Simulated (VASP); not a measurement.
Wanted: the native input for a VASP 6.6.1 run.

```yaml
Task: electric field gradients
Functional: PBEsol
Potentials_or_basis: VASP PAW PBE potentials, release 64 (K_sv, Ta_pv, O)
Cutoff: 520 eV
k_mesh: 6 × 6 × 6
Occupations: fermi-dirac, width 0.02 eV
Spin: no spin polarisation
Dipole_correction: no
Further_INCAR_settings: ALGO = Normal; EDIFF = 1e-08; NBANDS = 27
```

The structure of KTaO3 lies in POSCAR:

```
KTaO3
1.0
    3.9883000000      0.0000000000      0.0000000000
    0.0000000000      3.9883000000      0.0000000000
    0.0000000000      0.0000000000      3.9883000000
K Ta O
1 1 3
Direct
    0.5000000000      0.5000000000      0.5000000000
    0.0000000000      0.0000000000      0.0000000000
    0.5000000000      0.0000000000      0.0000000000
    0.0000000000      0.5000000000      0.0000000000
    0.0000000000      0.0000000000      0.5000000000
```

One way to write it, as run:

INCAR

```
ALGO = Normal
EDIFF = 1E-8
ENCUT = 520
GGA = PS
GGA_COMPAT = False
ISIF = 2
ISMEAR = -1
LASPH = True
LCHARG = False
LEFG = True
LREAL = False
LWAVE = False
NBANDS = 27
NELM = 120
PREC = Accurate
SIGMA = 0.02
```

KPOINTS

```
k-points
0
Gamma
  6 6 6
```

Potentials or basis: VASP PAW PBE potentials, release 64 (K_sv, Ta_pv, O).

The run is started by

```bash
$ cat potpaw_PBE.64/K_sv/POTCAR potpaw_PBE.64/Ta_pv/POTCAR potpaw_PBE.64/O/POTCAR > POTCAR
$ mpirun -np 1 vasp_std > vasp.out
```

Results of the run:

The pressure is 0.3 GPa, the band gap on the k mesh is 2.08 eV (least direct gap 2.71 eV) and the largest electric field gradient by atom is K -0.0; Ta -0.0; O +18.0 V/Å².

Caveat: without QUAD_EFG the Cq values of the log hold for a quadrupole moment of 1 mb, not for the nuclei; the PAW data sets were made with another functional, which shifts forces and pressure a little; spin-orbit coupling is left out, which moves the levels of the heavy elements.

It took 80 s on 1 thread of Intel Xeon 8259CL, on a shared host, peak memory 0.19 GiB.
